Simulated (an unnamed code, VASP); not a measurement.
# WS2: VASP beside the unnamed code

```xyz
6
Lattice="3.1800 0.0000 0.0000 -1.5900 2.7540 0.0000 0.0000 0.0000 12.5000" Properties=species:S:1:pos:R:3 pbc="T T T"
W     1.5900    0.9180    9.3750
W     0.0000    1.8360    3.1250
S     1.5900    0.9180    4.6875
S     0.0000    1.8360   10.9375
S     1.5900    0.9180    1.5625
S     0.0000    1.8360    7.8125
```

Alike in both runs: task relaxation of cell and atoms; functional BLYP; k mesh 10 × 10 × 3; occupations fermi-dirac, width 0.05 eV; no spin polarisation.

```csv
,VASP,unnamed code
version,VASP 6.6.1,unnamed code
potentials or method,"VASP PAW PBE potentials, release 64 (W_sv, S)",unnamed-code PAW
plane-wave cutoff (eV),600,420
valence electrons in the cell,52,52
```

```csv
,VASP,unnamed code,unnamed code less VASP
relaxed volume (Å³/atom),23.73,30.38,+6.652
relaxed length of the cell vector where the two differ most in proportion (Å),15.433,19.808,+4.3742
```

VASP's potentials were made for PBE, not for BLYP. One of these differences is far larger than is usual between the two programs; its cause wasn't traced.

Neither program's run includes spin-orbit coupling. Noted on VASP's run: the volume moved by over 15 %. Noted on the unnamed code's run: the volume moved by over 15 %; odd divisions of the mesh miss points on the zone boundary, where band edges often lie, so the gap on the mesh can be too wide; the plane-wave basis is chosen anew once the cell has moved, so the energies of steps on either side of that aren't comparable.

Run times:

|  | VASP | unnamed code |
| --- | --- | --- |
| wall time | not given | 218 s |
| run on | 1 core | 2 threads |
| processor | Intel Xeon 6975P-C (Granite Rapids) | Intel Xeon at 2.5 GHz (Skylake/Cascade Lake) |
| launch command | `mpirun -np 1 vasp_std > vasp.out` | `dft run input.yaml --threads 2 --pin off --max-ram 5632MiB --backend cpu --events-out ev --progress --plain --runs-dir out` |

Each time is that of a single run on a shared host, so it is rough. The unnamed code's time covers its whole relaxation, of 31 steps. The unnamed code was a development build. These times show the scale of the cost.
